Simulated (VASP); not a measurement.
# Pb (Fd-3m) in VASP: single point with LDA

Aim: the single point of Pb with LDA.

Program: VASP 6.6.1. These are calculated values, not measurements. Logs are shortened: lines on timing, memory, paths and dates and some standing lists are left out, and cuts for length are marked.

### 1 The cell of the first run

Symmetry: Fd-3m, No. 227, cubic system. Conventional cell: a = 5.259 Å, b = 5.259 Å, c = 5.259 Å, α = 90.00°, β = 90.00°, γ = 90.00°. Within 3.0 Å of Pb (site symmetry -43m) lie 4 Pb at 2.28 Å.

This isn't the form of Pb at room conditions, which is fcc.

### 2 Single point, LDA

The input, INCAR:

```
PREC = Accurate ; ENCUT = 500
EDIFF = 1E-6 ; ISMEAR = -1
SIGMA = 0.08 ; LREAL = False
LASPH = True ; NELM = 120
ALGO = Normal ; ISIF = 2
LWAVE = False ; LCHARG = True
LELF = True ; LVHAR = True
NBANDS = 21 ; GGA_COMPAT = False
```

The input, KPOINTS:

```
regular mesh
0
Gamma
  13 13 13
```

The input, POSCAR:

```
Pb
1.0
    0.0000000000      2.6296806467      2.6296806467
    2.6296806467      0.0000000000      2.6296806467
    2.6296806467      2.6296806467      0.0000000000
Pb
2
Direct
   -0.1250000000     -0.1250000000     -0.1250000000
    0.1250000000      0.1250000000      0.1250000000
```

Potentials or basis: VASP PAW LDA potentials, release 64 (Pb_d).

Run with:

```
> cat potpaw_LDA.64/Pb_d/POTCAR > POTCAR
> mpirun -np 1 vasp_std > vasp.out
```

OUTCAR:

```text
PREC = Accurate
   ENCUT = 500
   EDIFF = 1E-6
   ISMEAR = -1
   LREAL = False
   LASPH = True
   NELM = 120
   ISIF = 2

 ion  position               nearest neighbor table
   1  0.875  0.875  0.875-   2 2.28   2 2.28   2 2.28   2 2.28
   2  0.125  0.125  0.125-   1 2.28   1 2.28   1 2.28   1 2.28

  LATTYP: Found a face centered cubic cell.
 ALAT       =     5.2593612934

  Lattice vectors:

 A1 = (   0.0000000000,   2.6296806467,   2.6296806467)
 A2 = (   2.6296806467,   0.0000000000,   2.6296806467)
 A3 = (   2.6296806467,   2.6296806467,   0.0000000000)

Analysis of symmetry for initial positions (statically):
=====================================================================
 Subroutine PRICEL returns:
 Original cell was already a primitive cell.

 Routine SETGRP: Setting up the symmetry group for a
 face centered cubic supercell.

 Subroutine GETGRP returns: Found 48 space group operations
 (whereof 12 operations were pure point group operations)
 out of a pool of 48 trial point group operations.

The static configuration has the point symmetry D_3d.
 The point group associated with its full space group is O_h .

Analysis of symmetry for dynamics (positions and initial velocities):
=====================================================================
 Subroutine PRICEL returns:
 Original cell was already a primitive cell.

 Routine SETGRP: Setting up the symmetry group for a
 face centered cubic supercell.

 Subroutine GETGRP returns: Found 48 space group operations
 (whereof 12 operations were pure point group operations)
 out of a pool of 48 trial point group operations.

The dynamic configuration has the point symmetry D_3d.
 The point group associated with its full space group is O_h .

 Subroutine INISYM returns: Found 48 space group operations
 (whereof 12 operations are pure point group operations),
 and found     1 'primitive' translations

----------------------------------------------------------------------------------------

                                     Primitive cell

  volume of cell :      36.3696

  direct lattice vectors                    reciprocal lattice vectors
     0.000000000  2.629680647  2.629680647    -0.190137156  0.190137156  0.190137156
     2.629680647  0.000000000  2.629680647     0.190137156 -0.190137156  0.190137156
     2.629680647  2.629680647  0.000000000     0.190137156  0.190137156 -0.190137156

  length of vectors
     3.718930035  3.718930035  3.718930035     0.329327215  0.329327215  0.329327215

  position of ions in fractional coordinates (direct lattice)
     0.875000000  0.875000000  0.875000000
     0.125000000  0.125000000  0.125000000

  ion indices of the primitive-cell ions
   primitive index   ion index
                 1           1
                 2           2

----------------------------------------------------------------------------------------

 KPOINTS: regular mesh

Automatic generation of k-mesh.
 Grid dimensions read from file:
 generate k-points for:   13   13   13

 Generating k-lattice:

  Cartesian coordinates                     Fractional coordinates (reciprocal lattice)
    -0.014625935  0.014625935  0.014625935     0.076923077  0.000000000  0.000000000
     0.014625935 -0.014625935  0.014625935     0.000000000  0.076923077  0.000000000
     0.014625935  0.014625935 -0.014625935     0.000000000  0.000000000  0.076923077

  Length of vectors
     0.025332863  0.025332863  0.025332863

  Shift w.r.t. Gamma in fractional coordinates (k-lattice)
     0.000000000  0.000000000  0.000000000

 Subroutine IBZKPT returns following result:
 ===========================================

 Found     84 irreducible k-points:

 Following reciprocal coordinates:
            Coordinates               Weight
  0.000000  0.000000  0.000000      1.000000
  0.076923  0.000000  0.000000      8.000000
  0.153846  0.000000  0.000000      8.000000
  0.230769  0.000000  0.000000      8.000000
  0.307692  0.000000  0.000000      8.000000
  0.384615  0.000000  0.000000      8.000000
[... 16 lines left out ...]
  0.384615  0.153846  0.000000     24.000000
  0.461538  0.153846  0.000000     24.000000
 [... further k-points ...]
   k-points           NKPTS =     84   k-points in BZ     NKDIM =     84   number of bands    NBANDS=     21
   number of dos      NEDOS =    301   number of ions     NIONS =      2
   total plane-waves  NPLWV =  21952
   dimension x,y,z NGX =    28 NGY =   28 NGZ =   28
   dimension x,y,z NGXF=    56 NGYF=   56 NGZF=   56
   ions per type =               2
   NGX,Y,Z   is equivalent  to a cutoff of  12.52, 12.52, 12.52 a.u.
   NGXF,Y,Z  is equivalent  to a cutoff of  25.03, 25.03, 25.03 a.u.
 SYSTEM =  unknown system
   PREC   = accura    normal or accurate (medium, high low for compatibility)
   ISTART =      0    job   : 0-new  1-cont  2-samecut
   ICHARG =      2    charge: 1-file 2-atom 10-const
   ISPIN  =      1    spin polarized calculation?
   LNONCOLLINEAR =      F non collinear calculations
   LSORBIT =      F    spin-orbit coupling
   LASPH  =      T    aspherical Exc in radial PAW
   ENCUT  =  500.0 eV  36.75 Ry    6.06 a.u.   6.78  6.78  6.78*2*pi/ulx,y,z
   NELM   =    120;   NELMIN=  2; NELMDL= -5     # of ELM steps
   EDIFF  = 0.1E-05   stopping-criterion for ELM
   LREAL  =      F    real-space projection
   EDIFFG = 0.1E-04   stopping-criterion for IOM
   NSW    =      0    number of steps for IOM
   IBRION =     -1    ionic relax: 0-MD 1-quasi-New 2-CG
   NFREE  =      0    steps in history (QN), initial steepest desc. (CG)
   ISIF   =      2    stress and relaxation
   ISYM   =      2    0-nonsym 1-usesym 2-fastsym
   POTIM  = 0.5000    time-step for ionic-motion
   TEBEG  =    0.0;   TEEND  =   0.0 temperature during run
   PSTRESS=    0.0 pullay stress
   NELECT =      28.0000    total number of electrons
   NUPDOWN=      -1.0000    fix difference up-down
   EMIN   =  10.00;   EMAX   =-10.00  energy-range for DOS
   EFERMI =   0.00;   METHOD = LEGACY
   ISMEAR =    -1;   SIGMA  =   0.08  broadening in eV -4-tet -1-fermi 0-gaus
   EFERMI_NEDOS =   21; number of points for ismear=-14 and -15
   IALGO  =     38    algorithm
   IMIX   =      4    mixing-type and parameters
     AMIX     =   0.40;   BMIX     =  1.00
     AMIX_MAG =   1.60;   BMIX_MAG =  1.00
  volume/ion in A,a.u.               =      18.18       122.72
  Fermi-wavevector in a.u.,A,eV,Ry     =   1.500426  2.835393 30.630488  2.251277
  Thomas-Fermi vector in A             =   2.611928
   LORBIT       =      0    0 simple, 1 ext, 2 COOP (PROOUT), +10 PAW based schemes
   GGA     = CA    functional components
   LHFCALC =     F    Hartree Fock is set to
   AEXX    =    0.0000 exact exchange contribution
   IVDW    =     0    specifies the selected vdW correction
   LEPSILON=     F    determine dielectric tensor
   LRPA    =     F    only Hartree local field effects (RPA)
 non-spin polarized calculation
  energy-cutoff  :      500.00
  volume of cell :       36.37
 maximum number of plane-waves:       941
   NGX = 13   NGY = 13   NGZ = 13

 number of electron      28.0000005 magnetization

 Free energy of the ion-electron system (eV)
  ---------------------------------------------------
  ext. energy  EPLUGINS =         0.00000000
  ---------------------------------------------------
  free energy    TOTEN  =         3.50483652 eV

  energy without entropy =        3.51217249  energy(sigma->0) =        3.50850450

 E-fermi :  16.2899     XC(G=0): -12.7986

 val. band max:       16.2892456017   @ k =   0.1538   0.0000   0.0000
 cond. band min:      16.3142908658   @ k =  -0.4615   0.3846   0.0000
 fundamental gap:      0.0250452641
 Fermi energy:        16.2899084060

 k-point     1 :       0.0000    0.0000    0.0000
  band No.  band energies     occupation
      1      -6.0568      2.00000
      2      -6.0568      2.00000
      3      -6.0568      2.00000
      4      -5.8406      2.00000
      5      -5.8406      2.00000
      6      -3.3357      2.00000
[... 13 lines left out ...]
     20      22.7098      0.00000
     21      22.7098      0.00000

 k-point     2 :       0.0769    0.0000    0.0000
  band No.  band energies     occupation
      1      -6.1258      2.00000
      2      -6.1258      2.00000
      3      -6.0577      2.00000
      4      -5.7508      2.00000
      5      -5.7508      2.00000
      6      -3.5867      2.00000
[... 13 lines left out ...]
     20      22.6212      0.00000
     21      22.6855      0.00000

 k-point     3 :       0.1538    0.0000    0.0000
  band No.  band energies     occupation
      1      -6.2181      2.00000
      2      -6.2181      2.00000
      3      -6.0610      2.00000
      4      -5.6051      2.00000
      5      -5.6051      2.00000
      6      -3.8345      2.00000
[... 13 lines left out ...]
     20      22.7485      0.00000
     21      22.7485      0.00000

 k-point     4 :       0.2308    0.0000    0.0000
  band No.  band energies     occupation
      1      -6.2785      2.00000
      2      -6.2785      2.00000
      3      -6.0670      2.00000
      4      -5.4825      2.00000
      5      -5.4825      2.00000
      6      -4.0485      2.00000
[... 13 lines left out ...]
     20      23.1963      0.00000
     21      23.1963      0.00000

 k-point     5 :       0.3077    0.0000    0.0000
  band No.  band energies     occupation
      1      -6.3032      2.00000
      2      -6.3032      2.00000
      3      -6.0746      2.00000
      4      -5.4119      2.00000
      5      -5.4119      2.00000
      6      -4.2270      2.00000
[... 13 lines left out ...]
     20      23.9987      0.00000
     21      23.9987      0.00000
[... 382 lines left out ...]
     20      24.0158      0.00000
     21      24.1957      0.00000

 k-point    22 :       0.3077    0.1538    0.0000
  band No.  band energies     occupation
      1      -6.4296      2.00000
      2      -6.2213      2.00000
      3      -6.1250      2.00000
      4      -5.4385      2.00000
      5      -5.0973      2.00000
      6      -4.4976      2.00000
[... 13 lines left out ...]
     20      24.9460      0.00000
     21      25.2315      0.00000

 k-point    23 :       0.3846    0.1538    0.0000
  band No.  band energies     occupation
      1      -6.4761      2.00000
      2      -6.2626      2.00000
      3      -6.0743      2.00000
      4      -5.3391      2.00000
      5      -5.0562      2.00000
      6      -4.5757      2.00000
[... 13 lines left out ...]
     20      25.6268      0.00000
     21      26.5406      0.00000

 k-point    24 :       0.4615    0.1538    0.0000
  band No.  band energies     occupation
      1      -6.5075      2.00000
      2      -6.3039      2.00000
      3      -6.0002      2.00000
      4      -5.2511      2.00000
      5      -5.1023      2.00000
      6      -4.6035      2.00000
[... 13 lines left out ...]
     20      25.9582      0.00000
     21      27.3323      0.00000

 [... further k-points ...]

------------------------ aborting loop because EDIFF is reached ----------------------------------------

  FORCE on cell =-STRESS in cart. coord.  units (eV):
  Direction    XX          YY          ZZ          XY          YZ          ZX
  --------------------------------------------------------------------------------------
  -------------------------------------------------------------------------------------
  Total       41.3461764     41.3461764     41.3461764      0.0000000      0.0000000      0.0000000
  in kB     1821.4066129   1821.4066129   1821.4066129      0.0000000      0.0000000      0.0000000
  external PRESSURE =    1821.4066129 kB  Pullay stress =       0.0000000 kB

 VOLUME and BASIS-vectors are now :
 -----------------------------------------------------------------------------
  energy-cutoff  :      500.00
  volume of cell :       36.37
      direct lattice vectors                 reciprocal lattice vectors
     0.000000000  2.629680647  2.629680647    -0.190137156  0.190137156  0.190137156
     2.629680647  0.000000000  2.629680647     0.190137156 -0.190137156  0.190137156
     2.629680647  2.629680647  0.000000000     0.190137156  0.190137156 -0.190137156

 POSITION                                       TOTAL-FORCE (eV/Angst)
 -----------------------------------------------------------------------------------
      4.60194      4.60194      4.60194        -0.000000      0.000000      0.000000
      0.65742      0.65742      0.65742         0.000000     -0.000000     -0.000000
 -----------------------------------------------------------------------------------
    total drift:                                0.000000     -0.000000     -0.000000

  FREE ENERGIE OF THE ION-ELECTRON SYSTEM (eV)
  ---------------------------------------------------
  free  energy   TOTEN  =         3.5048365168 eV

  energy  without entropy=        3.5121724869  energy(sigma->0) =        3.50850450
```

It took 47 s on 1 thread of Intel Xeon 8481C, shared host; peak memory 0.17 GiB.

Results:

```yaml
Free_energy: 3.5048 eV
Pressure: 182.1 GPa
Band_gap_on_the_k_mesh: zero (bands 14 and 15 overlap by 1.75 eV)
```

Caveat: the cell stands under pressure; spin-orbit coupling is left out, which moves the levels of the heavy elements.

The gap in the log of VASP goes by the Fermi energy; the results here count the filled bands.